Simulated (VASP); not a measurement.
Crystal: Cl.

```xyz
1
Lattice="2.2323 0.0000 0.0000 0.0000 2.2323 0.0000 0.0000 0.0000 2.2323" Properties=species:S:1:pos:R:3 pbc="T T T"
Cl    0.0000    0.0000    0.0000
```

```yaml
Program: VASP 6.6.1
Task: relaxation of cell and atoms
Functional: PBE
Potentials_or_basis: VASP PAW PBE potentials, release 64 (Cl)
Cutoff: 600 eV
k_mesh: 18 × 18 × 18
Occupations: fermi-dirac, width 0.05 eV
Spin: no spin polarisation
```

At the start: pressure 145.9 GPa; volume 11.12 Å³/atom.

Where does the relaxation end?

Over 24 steps the energy falls by 2904.8 meV/atom and the volume is 23.39 Å³/atom (+110.3 %); space group Pm-3m (No. 221, to 0.1 Å) before and after.

The path:
```tsv
step	energy change (eV)	largest force (eV/Å)	pressure (GPa)	volume (Å³)
1	0.0000	0.0000	145.90	11.12
2	-2.5802	0.0000	-5.26	36.70
3	-2.9000	0.0000	1.63	22.41
4	-2.9007	0.0000	-1.25	24.37
5	-2.9047	0.0000	-0.11	23.47
6	-2.9045	0.0000	0.35	23.16
7	-2.9045	0.0000	0.35	23.16
8	-2.9045	0.0000	0.36	23.16
9	-2.9045	0.0000	0.34	23.16
10	-2.9045	0.0000	0.34	23.16
11	-2.9045	0.0000	0.34	23.16
12	-2.9045	0.0000	0.34	23.16
13	-2.9045	0.0000	0.34	23.16
14	-2.9045	0.0000	0.34	23.16
15	-2.9045	0.0000	0.34	23.16
16	-2.9045	0.0000	0.35	23.16
17	-2.9045	0.0000	0.36	23.17
18	-2.9046	0.0000	0.37	23.17
19	-2.9046	0.0000	0.31	23.18
20	-2.9046	0.0000	0.29	23.20
21	-2.9047	0.0000	0.23	23.23
22	-2.9047	0.0000	0.12	23.31
23	-2.9047	0.0000	-0.10	23.45
24	-2.9048	0.0000	0.00	23.39
```

Final structure:
```
CELL_PARAMETERS angstrom
2.85978 0.00000 0.00000
0.00000 2.85978 0.00000
0.00000 0.00000 2.85978
ATOMIC_POSITIONS crystal
Cl 0.00000 0.00000 0.00000
```

Caveat: the volume moved by over 15 % at a fixed basis, so the end points are rough; an odd number of electrons without spin polarisation forces a metal; a magnetic or distorted state may lie lower.

The PBE cell relaxation behind this took 2 min of wall time on one MPI rank of Intel Xeon 8481C. Command: `mpirun -np 1 vasp_std > vasp.out`. The host was shared with other jobs, which can slow a run.
